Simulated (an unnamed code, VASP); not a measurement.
# Two plane-wave programs on Pb

The input INCAR:

```
SYSTEM = Pb
PREC = Accurate
ENCUT = 500
EDIFF = 1E-7
ISMEAR = -1
SIGMA = 0.05
LREAL = .False.
LASPH = .True.
NELM = 120
ALGO = Normal
ISIF = 3
LWAVE = .False.
LCHARG = .False.
GGA = PE
IBRION = 2
NSW = 60
EDIFFG = -0.005
GGA_COMPAT = .False.
NELMIN = 4
```

The input KPOINTS:

```
regular mesh
0
Gamma
  14 14 8
  0 0 0
```

Contents of POSCAR:

```
Pb
1.0
    3.5698929791      0.0000000000      0.0000000000
   -1.7849464896      3.0916180087      0.0000000000
    0.0000000000      0.0000000000      5.7832266262
Pb
2
Direct
    0.3333333333      0.6666666667      0.2500000000
    0.6666666667      0.3333333333      0.7500000000
```

Input for the unnamed code:

```yaml
crystal:
  lattice:
    - [3.5698929791, 0.0, 0.0]
    - [-1.7849464896, 3.0916180087, 0.0]
    - [0.0, 0.0, 5.7832266262]
  atoms:
    - { symbol: Pb, position: [0.3333333333, 0.6666666667, 0.25] }
    - { symbol: Pb, position: [0.6666666667, 0.3333333333, 0.75] }
kpoints:
  mp_grid: { grid: [14, 14, 8] }
scf:
  occupations: { method: fermi_dirac, width: 0.05 }
hamiltonian:
  xc: pbe
  pseudopotentials: { kind: paw }
output:
  forces: true
  stress: true
relax:
  f_tol: 0.005
  max_steps: 40
  cell: {}
```

Alike in both runs: task relaxation of cell and atoms; functional PBE; k mesh 14 × 14 × 8; occupations fermi-dirac, width 0.05 eV; no spin polarisation.

|  | VASP | unnamed code |
| --- | --- | --- |
| version | VASP 6.6.1 | unnamed code |
| potentials or method | VASP PAW PBE potentials, release 64 (Pb_d) | PAW with the unnamed code's default frozen-core files, scalar-relativistic |
| plane-wave cutoff (eV) | 500 | 420 |
| valence electrons in the cell | 28 | 28 |

VASP gave:

| Item | Value |
| --- | --- |
| relaxed volume (Å³/atom) | 31.79 |
| relaxed length of the cell vector where the two differ most in proportion (Å) | 5.867 |

Q: Estimate the unnamed code's values.

A: Relaxed volume (Å³/atom): 31.83; relaxed length of the cell vector where the two differ most in proportion (Å): 5.869.

Spin-orbit coupling is off throughout.

Run times:

- unnamed code: 11 s of wall time on 1 thread of an AMD EPYC 9R45 (Zen 5), started by `dft run input.yaml --threads 1 --pin off --max-ram 2048MiB --backend cpu --events-out ev --progress --plain --runs-dir out`.

Each time is that of a single run on a shared host, so it is rough. The unnamed code's time covers its whole relaxation, of 6 steps. The unnamed code was a development build.
